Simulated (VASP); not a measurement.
Wanted: the native input for a VASP 6.6.1 run.

```
Task                   : relaxation of cell and atoms
Functional             : r2SCAN
Potentials or basis    : VASP PAW PBE potentials, release 64 (Ta_pv)
Cutoff                 : 600 eV
k mesh                 : 18 × 18 × 18
Occupations            : gaussian, width 0.1 eV
Spin                   : no spin polarisation
Dipole correction      : no
Further INCAR settings : ALGO = Normal; EDIFF = 1e-06; IBRION = 2; EDIFFG = -0.005; NSW = 100; ISIF = 3
```

Ta:

```xyz
1
Lattice="0.0000 2.0859 2.0859 2.0859 0.0000 2.0859 2.0859 2.0859 0.0000" Properties=species:S:1:pos:R:3 pbc="T T T"
Ta    0.0000    0.0000    0.0000
```

This isn't the form of Ta at room conditions, which is bcc.

These files were run (other wordings do the same):

POSCAR

```
Ta
1.0
    0.0000000000      2.0859058039      2.0859058039
    2.0859058039      0.0000000000      2.0859058039
    2.0859058039      2.0859058039      0.0000000000
Ta
1
Direct
    0.0000000000      0.0000000000      0.0000000000
```

INCAR.step1

```
ALGO = Normal
EDIFF = 1E-4
ENCUT = 600
GGA = PE
ISMEAR = 0
LASPH = True
LCHARG = False
LREAL = False
LWAVE = True
NELM = 100
PREC = Accurate
SIGMA = 0.1
```

INCAR.step2

```
ALGO = Normal
EDIFF = 1E-6
EDIFFG = -0.005
ENCUT = 600
IBRION = 2
ISIF = 3
ISMEAR = 0
ISTART = 1
LASPH = True
LCHARG = False
LMIXTAU = True
LREAL = False
LWAVE = False
METAGGA = R2SCAN
NELM = 100
NSW = 100
PREC = Accurate
SIGMA = 0.1
```

KPOINTS

```
k-points
0
Gamma
  18 18 18
```

Potentials or basis: VASP PAW PBE potentials, release 64 (Ta_pv).

Run with:

```console
$ cat potpaw_PBE.64/Ta_pv/POTCAR > POTCAR
$ cp INCAR.step1 INCAR
$ mpirun -np 1 vasp_std > vasp.out
$ cp INCAR.step2 INCAR
$ mpirun -np 1 vasp_std > vasp.out
```

Results of the run:

The relaxed volume is 18.67 Å³/atom. The relaxed cell is a = 2.978 Å, b = 2.978 Å, c = 2.978 Å, α = 60.00°, β = 60.00°, γ = 60.00° and the space group after relaxing (to 0.1 Å) is Fm-3m (No. 225). The energy gained by relaxing is 9.4 meV/atom. The ionic steps are 13. The pressure after relaxing is 0.0 GPa and the band gap on the k mesh is zero (an odd number of electrons rules out a gap without spin polarisation).

Caveat: the PAW data sets were made with another functional, which shifts forces and pressure a little; spin-orbit coupling is left out, which moves the levels of the heavy elements.

Run time: 6.7 min on 1 thread of AMD EPYC 9R45 96-Core Processor (Zen 5), on a shared host, peak memory 0.16 GiB.
